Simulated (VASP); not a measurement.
# HfB (C2/m) in VASP: further runs

Runs on HfB. Level: PBE. Tasks: single point.

All numbers are computed with VASP 6.6.1; they aren't measurements. Logs are shortened: lines on timing, memory, paths and dates and some standing lists are left out, and cuts for length are marked.

### Step 1. The cell of the first run

The structure is monoclinic, space group C2/m (No. 12). The conventional cell has a = 5.758 Å, b = 3.418 Å, c = 3.418 Å, α = 90.00°, β = 122.91°, γ = 90.00°. Within 3.2 Å of Hf (site symmetry 2/m) lie 6 B at 2.42 Å. Within 3.2 Å of B (site symmetry 2/m) lie 6 Hf at 2.42 Å.

### Step 2. Single point, PBE (shear of c along a, cell held: +6.0 %)

The input, INCAR:

```
SYSTEM = HfB
  PREC = Accurate
  ENCUT = 520
  EDIFF = 1E-6
  ISMEAR = 0
  SIGMA = 0.1
  LREAL = .False.
  LASPH = .True.
  NELM = 80
  ALGO = Normal
  ISIF = 2
  LWAVE = .False.
  LCHARG = .False.
  GGA = PE
  NBANDS = 21
```

The input, KPOINTS:

```
Automatic mesh
0
Gamma
  12 12 10
  0 0 0
```

The input, POSCAR:

```
HfB
1.0
    2.4168983057      2.4168983057      0.0000000000
   -2.4168983057      2.4168983057      0.0000000000
    0.2050806218      0.2050806218      4.8337966114
Hf B
2 2
Direct
    0.5000000000      0.5000000000      0.0000000000
    0.0000000000      0.0000000000      0.5000000000
    0.0000000000      0.0000000000      0.0000000000
    0.5000000000      0.5000000000      0.5000000000
```

Potentials or basis: VASP PAW PBE potentials, release 64 (Hf_pv, B).

Run with:

```console
$ cat potpaw_PBE.64/Hf_pv/POTCAR potpaw_PBE.64/B/POTCAR > POTCAR
$ mpirun -np 1 vasp_std > vasp.out
```

OUTCAR:

```text
SYSTEM = HfB
   PREC = Accurate
   ENCUT = 520
   EDIFF = 1E-6
   ISMEAR = 0
   LREAL = .False.
   LASPH = .True.
   NELM = 80
   ISIF = 2
   GGA = PE

 ion  position               nearest neighbor table
   1  0.500  0.500  0.000-   3 2.42   3 2.42   3 2.42   3 2.42   4 2.42   4 2.42   2 3.35   2 3.35
                             2 3.35   2 3.35   2 3.49   2 3.49   2 3.49   2 3.49
   2  0.000  0.000  0.500-   4 2.42   4 2.42   4 2.42   4 2.42   3 2.42   3 2.42   1 3.35   1 3.35
                             1 3.35   1 3.35   1 3.49   1 3.49   1 3.49   1 3.49
   3  0.000  0.000  0.000-   1 2.42   1 2.42   1 2.42   1 2.42   2 2.42   2 2.42
   4  0.500  0.500  0.500-   2 2.42   2 2.42   2 2.42   2 2.42   1 2.42   1 2.42

  LATTYP: Found a simple monoclinic cell.
 ALAT       =     3.4180103628
 B/A-ratio  =     1.0000000000
 C/A-ratio  =     1.4167568599
 COS(beta)  =    -0.0598922907

  Lattice vectors:

 A1 = (   2.4168983057,   2.4168983057,   0.0000000000)
 A2 = (   2.4168983057,  -2.4168983057,   0.0000000000)
 A3 = (  -0.2050806218,  -0.2050806218,  -4.8337966114)

Analysis of symmetry for initial positions (statically):
=====================================================================
 Subroutine PRICEL returns following result:

  LATTYP: Found a base centered monoclinic cell.
 ALAT       =     5.7575919110
 B/A-ratio  =     0.5936527659
 C/A-ratio  =     0.5936527659
 COS(beta)  =    -0.5432796583

  Lattice vectors:

 A1 = (  -2.3143579948,   0.1025403109,   2.4168983057)
 A2 = (   0.1025403109,  -2.3143579948,   2.4168983057)
 A3 = (   2.4168983057,   2.4168983057,  -0.0000000000)

   2 primitive cells build up your supercell.

 Routine SETGRP: Setting up the symmetry group for a
 simple monoclinic supercell.

 Subroutine GETGRP returns: Found  4 space group operations
 (whereof  4 operations were pure point group operations)
 out of a pool of  4 trial point group operations.

The static configuration has the point symmetry C_2h.

Analysis of symmetry for dynamics (positions and initial velocities):
=====================================================================
 Subroutine PRICEL returns following result:

  LATTYP: Found a base centered monoclinic cell.
 ALAT       =     5.7575919110
 B/A-ratio  =     0.5936527659
 C/A-ratio  =     0.5936527659
 COS(beta)  =    -0.5432796583

  Lattice vectors:

 A1 = (  -2.3143579948,   0.1025403109,   2.4168983057)
 A2 = (   0.1025403109,  -2.3143579948,   2.4168983057)
 A3 = (   2.4168983057,   2.4168983057,  -0.0000000000)

   2 primitive cells build up your supercell.

 Routine SETGRP: Setting up the symmetry group for a
 simple monoclinic supercell.

 Subroutine GETGRP returns: Found  4 space group operations
 (whereof  4 operations were pure point group operations)
 out of a pool of  4 trial point group operations.

The dynamic configuration has the point symmetry C_2h.

 Subroutine INISYM returns: Found  4 space group operations
 (whereof  4 operations are pure point group operations),
 and found     2 'primitive' translations

----------------------------------------------------------------------------------------

                                     Primitive cell

  volume of cell :      28.2361

  direct lattice vectors                    reciprocal lattice vectors
    -2.314357995  0.102540311  2.416898306    -0.206876722  0.206876722  0.206876722
     0.102540311 -2.314357995  2.416898306     0.206876722 -0.206876722  0.206876722
     2.416898306  2.416898306 -0.000000000     0.206876722  0.206876722  0.189322650

  length of vectors
     3.347859744  3.347859744  3.418010363     0.358320994  0.358320994  0.348481022

  position of ions in fractional coordinates (direct lattice)
     0.500000000  0.500000000  0.500000000
     0.000000000  0.000000000  0.000000000

  ion indices of the primitive-cell ions
   primitive index   ion index
                 1           1
                 2           4

----------------------------------------------------------------------------------------

 KPOINTS: Automatic mesh

Automatic generation of k-mesh.
 Grid dimensions read from file:
 generate k-points for:   12   12   10

 Generating k-lattice:

  Cartesian coordinates                     Fractional coordinates (reciprocal lattice)
     0.017239727  0.017239727 -0.001462839     0.083333333  0.000000000  0.000000000
    -0.017239727  0.017239727  0.000000000     0.000000000  0.083333333  0.000000000
     0.000000000  0.000000000  0.020687672     0.000000000  0.000000000  0.100000000

  Length of vectors
     0.024424501  0.024380656  0.020687672

  Shift w.r.t. Gamma in fractional coordinates (k-lattice)
     0.000000000  0.000000000  0.000000000

 Subroutine IBZKPT returns following result:
 ===========================================

 Found    434 irreducible k-points:

 Following reciprocal coordinates:
            Coordinates               Weight
  0.000000  0.000000  0.000000      1.000000
  0.083333  0.000000 -0.000000      2.000000
  0.166667  0.000000  0.000000      2.000000
  0.250000  0.000000 -0.000000      2.000000
  0.333333  0.000000  0.000000      2.000000
  0.416667  0.000000 -0.000000      2.000000
[... 16 lines left out ...]
  0.083333  0.250000  0.000000      4.000000
  0.166667  0.250000 -0.000000      4.000000
 [... further k-points ...]
   k-points           NKPTS =    434   k-points in BZ     NKDIM =    434   number of bands    NBANDS=     21
   number of dos      NEDOS =    301   number of ions     NIONS =      4
   total plane-waves  NPLWV =  28224
   dimension x,y,z NGX =    28 NGY =   28 NGZ =   36
   dimension x,y,z NGXF=    56 NGYF=   56 NGZF=   72
   ions per type =               2   2
   NGX,Y,Z   is equivalent  to a cutoff of  13.62, 13.62, 12.36 a.u.
   NGXF,Y,Z  is equivalent  to a cutoff of  27.24, 27.24, 24.72 a.u.
 SYSTEM =  HfB
   PREC   = accura    normal or accurate (medium, high low for compatibility)
   ISTART =      0    job   : 0-new  1-cont  2-samecut
   ICHARG =      2    charge: 1-file 2-atom 10-const
   ISPIN  =      1    spin polarized calculation?
   LNONCOLLINEAR =      F non collinear calculations
   LSORBIT =      F    spin-orbit coupling
   LASPH  =      T    aspherical Exc in radial PAW
   ENCUT  =  520.0 eV  38.22 Ry    6.18 a.u.   6.36  6.36  9.00*2*pi/ulx,y,z
   NELM   =     80;   NELMIN=  2; NELMDL= -5     # of ELM steps
   EDIFF  = 0.1E-05   stopping-criterion for ELM
   LREAL  =      F    real-space projection
[... 7 lines left out ...]
   TEBEG  =    0.0;   TEEND  =   0.0 temperature during run
   PSTRESS=    0.0 pullay stress
   NELECT =      26.0000    total number of electrons
   NUPDOWN=      -1.0000    fix difference up-down
   EMIN   =  10.00;   EMAX   =-10.00  energy-range for DOS
   EFERMI =   0.00;   METHOD = LEGACY
   ISMEAR =     0;   SIGMA  =   0.10  broadening in eV -4-tet -1-fermi 0-gaus
   EFERMI_NEDOS =   21; number of points for ismear=-14 and -15
   IALGO  =     38    algorithm
   IMIX   =      4    mixing-type and parameters
     AMIX     =   0.40;   BMIX     =  1.00
     AMIX_MAG =   1.60;   BMIX_MAG =  1.00
  volume/ion in A,a.u.               =      14.12        95.27
  Fermi-wavevector in a.u.,A,eV,Ry     =   1.264118  2.388836 21.742028  1.597994
  Thomas-Fermi vector in A             =   2.397440
   LORBIT       =      0    0 simple, 1 ext, 2 COOP (PROOUT), +10 PAW based schemes
   GGA     = PE    functional components
   LHFCALC =     F    Hartree Fock is set to
   AEXX    =    0.0000 exact exchange contribution
   IVDW    =     0    specifies the selected vdW correction
   LEPSILON=     F    determine dielectric tensor
   LRPA    =     F    only Hartree local field effects (RPA)
 non-spin polarized calculation
 Gauss-broadening in eV      SIGMA  =   0.10
  energy-cutoff  :      520.00
  volume of cell :       56.47
 maximum number of plane-waves:      1544
 NGX is ok and might be reduce to    28
   NGX = 13   NGY = 13   NGZ = 17

 number of electron      26.0000004 magnetization

 Free energy of the ion-electron system (eV)
  ---------------------------------------------------
  ext. energy  EPLUGINS =         0.00000000
  ---------------------------------------------------
  free energy    TOTEN  =       -34.89625094 eV

  energy without entropy =      -34.88658000  energy(sigma->0) =      -34.89141547

 E-fermi :   4.3247     XC(G=0): -11.6692

 val. band max:        4.3204059816   @ k =   0.3333   0.0000   0.1000
 cond. band min:       4.3258448214   @ k =   0.0833   0.0833   0.4000
 fundamental gap:      0.0054388398
 Fermi energy:         4.3246621901

 k-point     1 :       0.0000    0.0000    0.0000
  band No.  band energies     occupation
      1     -25.1379      2.00000
      2     -24.8897      2.00000
      3     -24.8800      2.00000
      4     -24.7585      2.00000
      5     -24.7281      2.00000
      6     -24.6972      2.00000
[... 13 lines left out ...]
     20       8.1073      0.00000
     21       9.6096      0.00000

 k-point     2 :       0.0833    0.0000   -0.0000
  band No.  band energies     occupation
      1     -25.1297      2.00000
      2     -24.8932      2.00000
      3     -24.8851      2.00000
      4     -24.7708      2.00000
      5     -24.7289      2.00000
      6     -24.7094      2.00000
[... 13 lines left out ...]
     20       9.4235      0.00000
     21      10.1106      0.00000

 k-point     3 :       0.1667    0.0000    0.0000
  band No.  band energies     occupation
      1     -25.1060      2.00000
      2     -24.9283      2.00000
      3     -24.8718      2.00000
      4     -24.8114      2.00000
      5     -24.7373      2.00000
      6     -24.7317      2.00000
[... 13 lines left out ...]
     20      10.6277      0.00000
     21      11.0328      0.00000
[... 457 lines left out ...]
 k-point    23 :       0.0833    0.2500    0.0000
  band No.  band energies     occupation
      1     -25.0621      2.00000
      2     -24.9817      2.00000
      3     -24.8764      2.00000
      4     -24.8548      2.00000
      5     -24.7916      2.00000
      6     -24.7383      2.00000
[... 13 lines left out ...]
     20      10.3341      0.00000
     21      11.0469      0.00000

 k-point    24 :       0.1667    0.2500   -0.0000
  band No.  band energies     occupation
      1     -25.0482      2.00000
      2     -24.9810      2.00000
      3     -24.8948      2.00000
      4     -24.8771      2.00000
      5     -24.8099      2.00000
      6     -24.7607      2.00000
[... 13 lines left out ...]
     20      10.4721      0.00000
     21      10.7705      0.00000

 [... further k-points ...]
[... 5 lines left out ...]
  --------------------------------------------------------------------------------------
  -------------------------------------------------------------------------------------
  Total        0.0368270      0.0368270     -0.0013739     -0.0954083     -0.8233269     -0.8233268
  in kB        1.0448204      1.0448204     -0.0389791     -2.7068343    -23.3586516    -23.3586497
  external PRESSURE =       0.6835539 kB  Pullay stress =       0.0000000 kB

 VOLUME and BASIS-vectors are now :
 -----------------------------------------------------------------------------
  energy-cutoff  :      520.00
  volume of cell :       56.47
      direct lattice vectors                 reciprocal lattice vectors
     2.416898306  2.416898306  0.000000000     0.206876722  0.206876722 -0.017554072
    -2.416898306  2.416898306  0.000000000    -0.206876722  0.206876722  0.000000000
     0.205080622  0.205080622  4.833796611     0.000000000  0.000000000  0.206876722

 POSITION                                       TOTAL-FORCE (eV/Angst)
 -----------------------------------------------------------------------------------
      0.00000      2.41690      0.00000         0.000000     -0.000000      0.000000
      0.10254      0.10254      2.41690         0.000000      0.000000      0.000000
      0.00000      0.00000      0.00000        -0.000000      0.000000      0.000000
      0.10254      2.51944      2.41690         0.000000      0.000000     -0.000000
 -----------------------------------------------------------------------------------
    total drift:                               -0.000000      0.000000     -0.000000

  FREE ENERGIE OF THE ION-ELECTRON SYSTEM (eV)
  ---------------------------------------------------
  free  energy   TOTEN  =       -34.8962509413 eV

  energy  without entropy=      -34.8865799954  energy(sigma->0) =      -34.89141547
```

It took 2.8 min on 1 thread of Intel Xeon 6975P-C (Granite Rapids), shared host; peak memory 0.53 GiB.

Results:

```
Free energy            : -34.8963 eV
Pressure               : 0.1 GPa
Band gap on the k mesh : zero (band 13 reaches 6.26 eV, above the bottom of band 14 at 3.06 eV)
```

Levels at points of the mesh, in eV from the Fermi level:
| k point | band 10 | band 11 | band 12 | band 13 | band 14 | band 15 | band 16 | band 17 | band 18 | band 19 |
| --- | --- | --- | --- | --- | --- | --- | --- | --- | --- | --- |
| (0.00, 0.00, 0.00) | -0.81 | 1.62 | 1.90 | 1.93 | 1.98 | 2.40 | 3.30 | 3.55 | 3.71 | 3.72 |
| (0.50, 0.00, 0.00) | -2.82 | -1.08 | -1.08 | -0.76 | -0.76 | 4.11 | 4.11 | 5.86 | 5.86 | 6.30 |
| (0.00, 0.50, 0.00) | -2.78 | -1.12 | -1.12 | -0.76 | -0.76 | 4.09 | 4.09 | 5.86 | 5.86 | 6.32 |
| (0.50, 0.50, 0.00) | -1.28 | -0.82 | -0.82 | 1.65 | 1.65 | 2.18 | 2.18 | 5.33 | 5.33 | 6.63 |
| (0.00, 0.00, 0.50) | -1.64 | 0.30 | 0.30 | 1.33 | 1.33 | 1.38 | 1.38 | 4.43 | 4.43 | 6.26 |
| (0.50, 0.00, 0.50) | -4.29 | -1.56 | -1.26 | -1.08 | -0.76 | 5.24 | 5.53 | 5.53 | 5.99 | 6.37 |
| (0.00, 0.50, 0.50) | -4.52 | -1.43 | -1.43 | -0.89 | -0.89 | 5.14 | 5.14 | 5.79 | 5.79 | 6.74 |
| (0.50, 0.50, 0.50) | -1.40 | -1.37 | -1.37 | -1.26 | -1.26 | 4.79 | 4.79 | 4.84 | 4.84 | 6.65 |

Caveat: the cell differs from its parent crystal (shear of c along a, cell held: +6.0 %); spin-orbit coupling is left out, which moves the levels of the heavy elements.

### Step 3. Single point, PBE (shear of c along a, cell held: +9.0 %)

The input, INCAR:

```
SYSTEM = HfB
  ALGO = Normal
  EDIFF = 1E-6
  ENCUT = 520
  GGA = PE
  ISIF = 2
  ISMEAR = 0
  LASPH = .True.
  LCHARG = .False.
  LREAL = .False.
  LWAVE = .False.
  NBANDS = 21
  NELM = 100
  PREC = Accurate
  SIGMA = 0.1
```

The input, KPOINTS:

```
k-points
0
Gamma
  12 12 10
  0 0 0
```

POSCAR: that of step 2 with these lines changed.

```diff
@@ -4,3 +4,3 @@
    -2.4168983057      2.4168983057      0.0000000000
-    0.2050806218      0.2050806218      4.8337966114
+    0.3076209327      0.3076209327      4.8337966114
 Hf B
```

Potentials or basis: VASP PAW PBE potentials, release 64 (Hf_pv, B).

Run with:

```console
$ cat potpaw_PBE.64/Hf_pv/POTCAR potpaw_PBE.64/B/POTCAR > POTCAR
$ mpirun -np 1 vasp_std > vasp.out
```

Wall time 2.9 min (1 thread of Intel Xeon 6975P-C (Granite Rapids), shared host); peak memory 0.53 GiB.

The run converged. Its results:

| Item | Value |
| --- | --- |
| Free energy | -34.8530 eV |
| Pressure | 0.1 GPa |
| Band gap on the k mesh | zero (band 13 reaches 6.28 eV, above the bottom of band 14 at 3.08 eV) |

Stress tensor (GPa, compression positive):
```
 0.21 -0.68 -3.42
-0.68  0.21 -3.42
-3.42 -3.42 -0.11
```

Levels at points of the mesh, in eV from the Fermi level:
```tsv
k point	band 9	band 10	band 11	band 12	band 13	band 14	band 15	band 16	band 17	band 18
(0.00, 0.00, 0.00)	-1.35	-0.84	1.39	1.87	1.90	1.94	2.56	3.15	3.54	3.71
(0.50, 0.00, 0.00)	-2.87	-2.87	-1.08	-1.08	-0.79	-0.79	4.06	4.06	5.82	5.82
(0.00, 0.50, 0.00)	-2.80	-2.80	-1.16	-1.16	-0.79	-0.79	4.01	4.01	5.83	5.83
(0.50, 0.50, 0.00)	-1.31	-1.31	-0.86	-0.86	1.49	1.49	2.29	2.29	5.27	5.27
(0.00, 0.00, 0.50)	-1.65	-1.65	0.24	0.24	1.31	1.31	1.43	1.43	4.39	4.39
(0.50, 0.00, 0.50)	-4.56	-4.20	-1.77	-1.34	-1.06	-0.57	5.02	5.38	5.43	6.13
(0.00, 0.50, 0.50)	-4.55	-4.55	-1.57	-1.57	-0.76	-0.76	4.81	4.81	5.77	5.77
(0.50, 0.50, 0.50)	-1.45	-1.45	-1.37	-1.37	-1.28	-1.28	4.70	4.70	4.81	4.81
```

Caveat: the cell differs from its parent crystal (shear of c along a, cell held: +9.0 %); spin-orbit coupling is left out, which moves the levels of the heavy elements.
